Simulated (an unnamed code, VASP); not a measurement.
# Two plane-wave programs on TaN

Contents of POSCAR:

```
TaN
1.0
    0.0000000000      2.3665051011      2.3665051011
    2.3665051011      0.0000000000      2.3665051011
    2.3665051011      2.3665051011      0.0000000000
Ta N
1 1
Direct
    0.0000000000      0.0000000000      0.0000000000
    0.2500000000      0.2500000000      0.2500000000
```

File INCAR.step1:

```
SYSTEM = TaN
PREC = Accurate
ENCUT = 770
ISMEAR = 0
SIGMA = 0.05
LREAL = .FALSE.
LASPH = .TRUE.
NELM = 200
ISPIN = 2
MAGMOM = 2 0
LMAXMIX = 4
NBANDS = 20
GGA = PE
ALGO = Normal
EDIFF = 1E-5
LWAVE = .TRUE.
LCHARG = .FALSE.
GGA_COMPAT = .FALSE.
```

Contents of INCAR.step2:

```
SYSTEM = TaN
PREC = Accurate
ENCUT = 770
EDIFF = 1E-6
ISMEAR = 0
SIGMA = 0.05
LREAL = .FALSE.
LASPH = .TRUE.
NELM = 200
ALGO = Normal
ISIF = 2
LWAVE = .FALSE.
LCHARG = .FALSE.
ISPIN = 2
MAGMOM = 2 0
LORBIT = 11
LMAXMIX = 4
METAGGA = R2SCAN
LMIXTAU = .TRUE.
NBANDS = 20
ISTART = 1
GGA_COMPAT = .FALSE.
```

The input KPOINTS:

```
Automatic mesh
0
G
  12 12 12
  0 0 0
```

Input for the unnamed code:

```yaml
crystal:
  lattice:
    - [0.0, 2.3665051011, 2.3665051011]
    - [2.3665051011, 0.0, 2.3665051011]
    - [2.3665051011, 2.3665051011, 0.0]
  atoms:
    - { symbol: Ta, position: [0.0, 0.0, 0.0], spin: 2.0 }
    - { symbol: "N", position: [0.25, 0.25, 0.25] }
basis:
  ecutwfc: 500
  ecutrho_ratio: 4
kpoints:
  mp_grid: { grid: [12, 12, 12] }
hamiltonian:
  xc: r2scan
scf:
  occupations: { method: gaussian, width: 0.05 }
  mixing: { preconditioner: kerker }
output:
  forces: true
  stress: true
magnetization:
  spin_polarized: true
```

Alike in both runs: task single point; functional r2SCAN; k mesh 12 × 12 × 12; occupations gaussian, width 0.05 eV; collinear spin.

|  | VASP | unnamed code |
| --- | --- | --- |
| version | VASP 6.6.1 | unnamed code |
| potentials or method | VASP PAW PBE potentials, release 64 (Ta_sv_GW, N) | scalar-relativistic, plane waves, PAW |
| plane-wave cutoff (eV) | 770 | 500 |
| valence electrons in the cell | 18 | 18 |

VASP gave:

| Item | Value |
| --- | --- |
| pressure (GPa) | 0.2 |
| net moment per atom (μB) | 0.00 |

**Question.** Which values does the unnamed code return?

**Answer.** Pressure (GPa): 0.0; net moment per atom (μB): 0.00.

VASP's potentials were made for PBE, not for r2SCAN. The unnamed code's warnings: seeded moment not kept, stability check not made.

Neither program's run includes spin-orbit coupling.

Run times:

- unnamed code: 9.7 s of wall time on 2 threads of an Arm Neoverse V2, started by `dft run input.yaml --threads 2 --pin off --max-ram 2662MiB --backend cpu --events-out ev --progress --plain --runs-dir out`.

Each run was timed once on a shared host, so it is rough. A time includes anything else that the run computed. The unnamed code was a development build.
